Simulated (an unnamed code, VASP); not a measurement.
CsBr: VASP beside the unnamed code

```
Cs Br
1.0
     3.89590    0.00000    0.00000
     0.00000    3.89590    0.00000
     0.00000    0.00000    3.89590
Cs Br
1 1
Cartesian
  0.0000 0.0000 0.0000
  1.9479 1.9479 1.9479
```

Alike in both runs: task relaxation of cell and atoms; functional PBE; k mesh 11 × 11 × 11; occupations fermi-dirac, width 0.1 eV; no spin polarisation.

```csv
,VASP,unnamed code
version,VASP 6.6.1,unnamed code
potentials or method,"VASP PAW PBE potentials, release 64 (Cs_sv, Br)","PAW with the unnamed code's default frozen-core files, scalar-relativistic"
plane-wave cutoff (eV),500,420
valence electrons in the cell,16,16
```

The unnamed code gave:

- relaxed volume (Å³/atom): 42.25
- relaxed length of the cell vector where the two differ most in proportion (Å): 4.388

Q: Estimate VASP's values.

A: Relaxed volume (Å³/atom): 42.30; relaxed length of the cell vector where the two differ most in proportion (Å): 4.390.

Spin-orbit coupling is off throughout. Noted on VASP's run: the volume moved by over 15 %.

Cost of the runs:

- unnamed code: 23 s of wall time on 1 thread of an Arm Neoverse V1, started by `dft run input.yaml --threads 1 --pin off --max-ram 2048MiB --backend cpu --events-out ev --progress --plain --runs-dir out`.

Each run was timed once on a host shared with other jobs, which can slow it. The unnamed code's time covers its whole relaxation, of 8 steps. The unnamed code was a development build.
